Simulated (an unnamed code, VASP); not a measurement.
MgO: VASP beside the unnamed code

POSCAR

```
MgO
1.0
    0.5123987481      2.3870283144      2.3870283144
    2.3870283144      0.5123987481      2.3870283144
    2.3870283144      2.3870283144      0.5123987481
Mg O
1 1
Direct
    0.0000000000      0.0000000000      0.0000000000
    0.5000000000      0.5000000000      0.5000000000
```

INCAR.step1

```
PREC = Accurate ; ENCUT = 920
ISMEAR = 0 ; SIGMA = 0.05
LREAL = F ; LASPH = T
NELM = 120 ; NBANDS = 15
GGA = PE ; ALGO = Normal
EDIFF = 1E-5 ; LWAVE = T
LCHARG = F ; GGA_COMPAT = F
```

File INCAR.step2:

```
PREC = Accurate ; ENCUT = 920
EDIFF = 1E-6 ; ISMEAR = 0
SIGMA = 0.05 ; LREAL = F
LASPH = T ; NELM = 120
ALGO = Normal ; ISIF = 2
LWAVE = F ; LCHARG = F
METAGGA = R2SCAN ; LMIXTAU = T
NBANDS = 15 ; ISTART = 1
GGA_COMPAT = F
```

Contents of KPOINTS:

```
regular mesh
0
Gamma
  10 10 10
```

Input for the unnamed code:

```yaml
crystal:
  lattice:
    - [0.5123987481, 2.3870283144, 2.3870283144]
    - [2.3870283144, 0.5123987481, 2.3870283144]
    - [2.3870283144, 2.3870283144, 0.5123987481]
  atoms:
    - { symbol: Mg, position: [0.0, 0.0, 0.0] }
    - { symbol: O, position: [0.5, 0.5, 0.5] }
basis:
  ecutwfc: 500
kpoints:
  mp_grid: { grid: [10, 10, 10] }
hamiltonian:
  xc: r2scan
scf:
  occupations: { method: gaussian, width: 0.05 }
output:
  forces: true
  stress: true
  eigenvalues: true
  write_density: true
  write_potential: true
  elf: true
  volumetric_format: npy
```

Alike in both runs: task single point; functional r2SCAN; k mesh 10 × 10 × 10; occupations gaussian, width 0.05 eV; no spin polarisation.

|  | VASP | unnamed code |
| --- | --- | --- |
| version | VASP 6.6.1 | unnamed code |
| potentials or method | VASP PAW PBE potentials, release 64 (Mg_sv, O) | scalar-relativistic, plane waves, PAW |
| plane-wave cutoff (eV) | 920 | 500 |
| valence electrons in the cell | 16 | 16 |

The unnamed code gave:

| Quantity | Value |
| --- | --- |
| gap on the k mesh at the Fermi level (eV) | 1.21 |
| least direct gap on the mesh (eV) | 1.21 |
| pressure (GPa) | 4.5 |
| traceless stress, the component that is largest in VASP (GPa) | -51.18 |

**Question.** Estimate VASP's values.

**Answer.** gap on the k mesh at the Fermi level (eV): 1.22; least direct gap on the mesh (eV): 1.22; pressure (GPa): 4.8; traceless stress, the component that is largest in VASP (GPa): -51.22.

VASP's potentials were made for PBE, not for r2SCAN. With one functional, cell and mesh, what is left measures potentials, basis and numerics.

Time and hardware:

|  | VASP | unnamed code |
| --- | --- | --- |
| wall time | not given | 5.8 s |
| run on | 1 core | 1 thread |
| processor | Intel Xeon Platinum 8259CL (Skylake/Cascade Lake) | Arm Neoverse V1 |
| launch command | `mpirun -np 1 vasp_std > vasp.out` | `dft run input.yaml --threads 1 --pin off --max-ram 2560MiB --backend cpu --events-out ev --progress --plain --runs-dir out` |

Each time is that of a single run on a shared host, so it is rough. A run may also have computed things that aren't shown. The unnamed code was a development build.
